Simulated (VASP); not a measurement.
A run of VASP 6.6.1 is set up as follows.

Contents of INCAR:

```
ALGO = Normal
EDIFF = 1E-7
ENCUT = 520
GGA = PE
ISIF = 2
ISMEAR = -1
LASPH = True
LCHARG = False
LREAL = Auto
LWAVE = False
NBANDS = 324
NELECT = 554.0
NELM = 60
PREC = Accurate
SIGMA = 0.01
```

Contents of KPOINTS:

```
k-points
0
Gamma
  1 1 1
```

File POSCAR:

```
Li16Nb16CuO48
1.0
    5.1899002700      2.9963903200      9.3444465000
   -5.1899002700      2.9963903200      9.3444465000
    0.0000000000     -5.9927806400      9.3444465000
Li Nb O Cu
16 16 48 1
Direct
    0.2842288547      0.4370217715      0.3210930802
    0.1216071303      0.1056530665      0.1020077808
    0.3634597256      0.3549686183      0.8586607861
    0.1085240588      0.1165415539      0.6079922897
    0.3623140329      0.8590391848      0.3596525700
    0.1092027951      0.6077179622      0.1082264572
    0.3554677102      0.8568149162      0.8677911372
    0.1140547955      0.6101901480      0.6033248596
    0.8651309063      0.3630825307      0.3598361067
    0.6105336430      0.1009587258      0.1131723131
    0.8625710207      0.3544980592      0.8590686560
    0.6116197103      0.1098087189      0.6087511593
    0.8653545765      0.8621751320      0.3529095128
    0.6114396816      0.6055538267      0.1167514064
    0.8603746681      0.8576229775      0.8621284218
    0.6069030130      0.6017566713      0.6109651592
    0.5010253819      0.4973653887      0.4986810998
    0.2515103249      0.2468530099      0.2492934686
    0.5071270792      0.4982617836      0.9944756557
    0.2479389197      0.2510642206      0.7492341951
    0.5009005267      0.9781447648      0.5166241149
    0.2502780569      0.7575484981      0.2461232643
    0.5028532486      0.9986358006      0.9980859658
    0.2503865847      0.7464383132      0.7508843966
    0.9875523659      0.5063606532      0.5061492639
    0.7773433389      0.2452024776      0.2428445948
    1.0063923343      0.4995669883      0.9953774875
    0.7495553835      0.2466834853      0.7514545874
    1.0013599699      0.9975342701      0.5055236514
    0.7529735288      0.7464988379      0.2481453225
    1.0015233812      0.9970464166      0.9989743586
    0.7520511003      0.7488968971      0.7514510076
    0.1383137314      0.3337303960      0.4391963618
    0.3245542355      0.4455779484      0.1332460954
    0.4465870760      0.1265391149      0.3281222672
    0.1961121736      0.0708388607      0.3944518642
    0.3921184075      0.1930357766      0.0712898333
    0.0743050748      0.3896055459      0.1941030989
    0.1428787931      0.3194929769      0.9438006555
    0.3218353248      0.4432707989      0.6398875269
    0.4464945094      0.1382918625      0.8222862674
    0.1971146798      0.0702045340      0.8886802346
    0.3926424374      0.1898213917      0.5748508391
    0.0692684662      0.3907463200      0.6947006911
    0.1408803124      0.8245082851      0.4464051347
    0.3219408942      0.9458220541      0.1421347915
    0.4441580567      0.6411069279      0.3219998545
    0.1795273960      0.5888670537      0.3954103835
    0.3856892614      0.6944695686      0.0739916057
    0.0712806888      0.8982613198      0.1912336457
    0.1411786673      0.8178550614      0.9467540566
    0.3147545359      0.9433124716      0.6458225381
    0.4481347345      0.6405850607      0.8188177994
    0.1981279595      0.5667165452      0.8916556422
    0.3901993274      0.6939910995      0.5727808019
    0.0701027213      0.8876043647      0.6973657961
    0.6419625423      0.3205690833      0.4449970065
    0.8277079660      0.4460046775      0.1416027527
    0.9536834972      0.1430686913      0.3170015315
    0.7077917133      0.0696520906      0.3872229316
    0.8970560421      0.1969884471      0.0639555058
    0.5901790291      0.4083838209      0.1746089371
    0.6418017936      0.3167899606      0.9472297409
    0.8149481237      0.4458874674      0.6439450719
    0.9456734964      0.1399393238      0.8208149174
    0.6966225642      0.0672975618      0.8912700450
    0.8924831752      0.1962397386      0.5711068043
    0.5717086932      0.3881556478      0.6961728571
    0.6407019277      0.8104254203      0.4519033987
    0.8220198035      0.9446048181      0.1420851131
    0.9436738688      0.6427393770      0.3209096759
    0.6963852103      0.5695442373      0.3893073821
    0.8937878427      0.6947541530      0.0687044769
    0.5738316815      0.8890847528      0.1953995504
    0.6412844091      0.8179365512      0.9465455022
    0.8206054514      0.9480732187      0.6395214303
    0.9465805194      0.6405310931      0.8190421388
    0.6985487892      0.5719288224      0.8820793109
    0.8858437978      0.7001558366      0.5698361340
    0.5694208109      0.8899473939      0.6971089070
    0.5091441370      0.2530846887      0.3418358185
```

Potentials or basis: VASP PAW PBE potentials, release 64 (Li_sv, Nb_sv, O, Cu).

Command:

```console
$ cat potpaw_PBE.64/Li_sv/POTCAR potpaw_PBE.64/Nb_sv/POTCAR potpaw_PBE.64/O/POTCAR potpaw_PBE.64/Cu/POTCAR > POTCAR
$ mpirun -np 1 vasp_gam > vasp.out
```

Question: What does it give for the largest force?

Answer: 0.064 eV/Å.

Forces in eV/Å, atoms in the order of the input:
```
Li   0.026 -0.001  0.004
Li  -0.004 -0.002 -0.002
Li  -0.001  0.000 -0.005
Li   0.001  0.004  0.000
Li   0.000  0.001 -0.006
Li   0.001  0.001  0.000
Li  -0.002  0.002 -0.006
Li  -0.001  0.001 -0.002
Li  -0.002  0.002 -0.007
Li  -0.001 -0.002 -0.002
Li  -0.004  0.000 -0.006
Li  -0.003 -0.004 -0.003
Li   0.000 -0.002 -0.004
Li   0.000  0.003  0.001
Li  -0.001  0.001 -0.004
Li   0.001  0.001 -0.003
Nb  -0.023  0.000  0.027
Nb   0.014  0.017  0.046
Nb  -0.017  0.017  0.031
Nb   0.001  0.001  0.023
Nb  -0.003  0.012  0.041
Nb  -0.019 -0.014  0.041
Nb  -0.011 -0.006  0.035
Nb  -0.025 -0.001  0.043
Nb  -0.016 -0.010  0.024
Nb  -0.023 -0.001  0.041
Nb  -0.012  0.007  0.037
Nb  -0.017  0.011  0.035
Nb  -0.012  0.021  0.031
Nb  -0.001 -0.009  0.033
Nb  -0.015  0.009  0.026
Nb  -0.015 -0.015  0.048
O   -0.006 -0.006 -0.020
O    0.014  0.011 -0.030
O    0.005 -0.022 -0.044
O   -0.008 -0.019 -0.014
O    0.006 -0.003 -0.014
O   -0.004  0.010 -0.010
O    0.013  0.014 -0.014
O    0.012  0.006 -0.008
O   -0.006 -0.005 -0.007
O   -0.008 -0.002 -0.003
O   -0.007 -0.028  0.002
O    0.006  0.007 -0.008
O    0.009  0.012 -0.020
O    0.015  0.002 -0.012
O    0.000 -0.010 -0.007
O   -0.034  0.000  0.025
O    0.018 -0.004 -0.012
O    0.010  0.006 -0.002
O    0.009  0.012 -0.016
O    0.012 -0.021 -0.024
O   -0.001 -0.009 -0.007
O   -0.009 -0.013 -0.015
O    0.016 -0.002 -0.011
O    0.009  0.005 -0.009
O    0.015  0.011 -0.019
O    0.017 -0.002 -0.014
O    0.002 -0.016 -0.009
O    0.019  0.002  0.001
O    0.023 -0.001 -0.011
O    0.010  0.058  0.025
O    0.007  0.010 -0.012
O    0.013 -0.005 -0.012
O   -0.001 -0.010 -0.007
O   -0.007 -0.010 -0.012
O    0.009 -0.008 -0.009
O    0.007  0.007 -0.006
O    0.003  0.008 -0.020
O    0.007 -0.005 -0.011
O   -0.003 -0.003 -0.009
O   -0.010 -0.004 -0.005
O    0.013 -0.003 -0.010
O    0.001  0.009 -0.006
O    0.005  0.017 -0.018
O    0.011 -0.007 -0.013
O   -0.008 -0.007 -0.017
O   -0.008 -0.005 -0.016
O    0.019  0.002 -0.015
O    0.007  0.012 -0.011
Cu  -0.035 -0.035 -0.001
```

Caveat: the k points lie up to 0.73 Å⁻¹ apart; the cell carries a net charge on a neutralising background, which shifts energy and pressure.

The PBE single point behind this (81 atoms in its input) needed 54 min of wall time on one MPI rank of AMD EPYC 7571. The host was shared, so the time is rough.
